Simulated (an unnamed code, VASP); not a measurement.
## BN in VASP and in the unnamed code

```
B N
1.0
     4.42268    0.00000   -0.23219
     0.00000    4.42268    0.00000
    -0.13383    0.00000    2.61930
B N
4 4
Cartesian
  0.7039 3.6519 1.2692
  1.4406 1.4406 -0.0756
  2.9821 2.9821 -0.1566
  3.5850 0.7708 1.1179
  3.5270 3.5939 1.1210
  1.3826 3.0401 -0.0726
  3.0401 1.3826 -0.1596
  0.7618 0.8288 1.2661
```

Change from the starting cell: engineering shear strain xz -0.1050, normal strain along z +0.0275.

Alike in both runs: task single point; functional PBE; k mesh 6 × 6 × 10; occupations gaussian, width 0.05 eV; no spin polarisation.

```csv
,VASP,unnamed code
version,VASP 6.6.1,unnamed code
potentials or method,"VASP PAW PBE potentials, release 64 (B, N)","scalar-relativistic, plane waves, PAW"
plane-wave cutoff (eV),600,520
valence electrons in the cell,32,32
```

|  | VASP | unnamed code | unnamed code less VASP |
| --- | --- | --- | --- |
| gap on the k mesh at the Fermi level (eV) | 4.58 | 4.59 | +0.012 |
| least direct gap on the mesh (eV) | 5.56 | 5.58 | +0.012 |
| pressure (GPa) | -7.2 | -7.2 | -0.04 |
| traceless stress, the component that is largest in VASP (GPa) | 34.23 | 34.09 | -0.139 |
| rms of the force components (eV/Å) | 0.191 | 0.183 | -0.0075 |

Atom by atom the forces differ by 0.011 eV/Å (rms over components).

Cost of the runs:

- unnamed code: 14 s of wall time on 2 threads of an Arm Neoverse N1, started by `dft run input.yaml --threads 2 --pin off --max-ram 4096MiB --backend cpu --events-out ev --progress --plain --runs-dir out`.

Each time is that of a single run on a host shared with other jobs, which can slow it. A time includes anything else that the run computed. The unnamed code was a development build.
